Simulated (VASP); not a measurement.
# CaGaF3: single point with PBE

Crystal: CaGaF3.

```xyz
10
Lattice="-0.0008 -0.0074 5.2943 6.4041 -0.0062 -0.0013 0.0059 5.2310 0.0111" Properties=species:S:1:pos:R:3 pbc="T T T"
Ca    6.4042    0.2587    2.5261
Ca    3.2049    2.8766    2.7731
Ga    3.2016    0.7269    5.4280
Ga    0.0039    3.3503   -0.1254
F     5.0289    3.9557   -1.7409
F     4.5831    1.3366    1.7494
F     3.2008   -1.0781    0.9472
F     1.8230    1.3396    1.7498
F     1.3851    3.9592   -1.7397
F     0.0008    1.5330    4.3482
```

```
Program             : VASP 6.6.1
Task                : single point
Functional          : PBE
Potentials or basis : VASP PAW PBE potentials, release 64 (Ca_sv, Ga_d, F)
Cutoff              : 520 eV
k mesh              : 4 × 2 × 2
Occupations         : gaussian, width 0.1 eV
Spin                : no spin polarisation
```

The pressure is 0.2 GPa, the largest force is 0.095 eV/Å and the band gap on the k mesh is 3.57 eV, indirect (least direct gap 3.82 eV).

Forces on the atoms (eV/Å):
```
Ca  -0.001 -0.019 -0.033
Ca   0.001 -0.018  0.033
Ga   0.000  0.065 -0.069
Ga   0.000  0.065  0.069
F    0.002 -0.001  0.010
F   -0.002 -0.001 -0.009
F    0.000 -0.044 -0.001
F    0.002 -0.002 -0.009
F   -0.002 -0.002  0.009
F    0.000 -0.042  0.000
```

Levels at points of the mesh, in eV from the valence-band top:
| k point | band 41 | band 42 | band 43 | band 44 | band 45 | band 46 | band 47 | band 48 |
| --- | --- | --- | --- | --- | --- | --- | --- | --- |
| (0.00, 0.00, 0.00) | -3.00 | -2.86 | -1.34 | -0.29 | 4.32 | 4.95 | 5.49 | 5.56 |
| (0.50, 0.00, 0.00) | -2.94 | -2.90 | -0.44 | 0.00 | 3.99 | 4.64 | 4.86 | 5.61 |
| (0.00, 0.50, 0.00) | -2.84 | -2.84 | -0.63 | -0.63 | 4.60 | 4.61 | 5.33 | 5.34 |
| (0.50, 0.50, 0.00) | -2.92 | -2.92 | -0.20 | -0.20 | 4.68 | 4.68 | 5.29 | 5.29 |
| (0.00, 0.00, 0.50) | -2.87 | -2.87 | -0.39 | -0.39 | 4.39 | 4.40 | 5.04 | 5.05 |
| (0.50, 0.00, 0.50) | -2.89 | -2.89 | -0.29 | -0.29 | 4.87 | 4.88 | 5.25 | 5.25 |
| (0.00, 0.50, 0.50) | -2.95 | -2.95 | -0.25 | -0.25 | 3.57 | 3.57 | 5.66 | 5.66 |
| (0.50, 0.50, 0.50) | -2.88 | -2.88 | -0.23 | -0.23 | 4.18 | 4.18 | 5.43 | 5.43 |

It took 90 s on 1 thread of Intel(R) Xeon(R) Platinum 8375C CPU @ 2.90GHz (Ice Lake), on a shared host, peak memory 0.31 GiB.

Caveat: the k points lie up to 0.60 Å⁻¹ apart. A k mesh can miss the band edges.
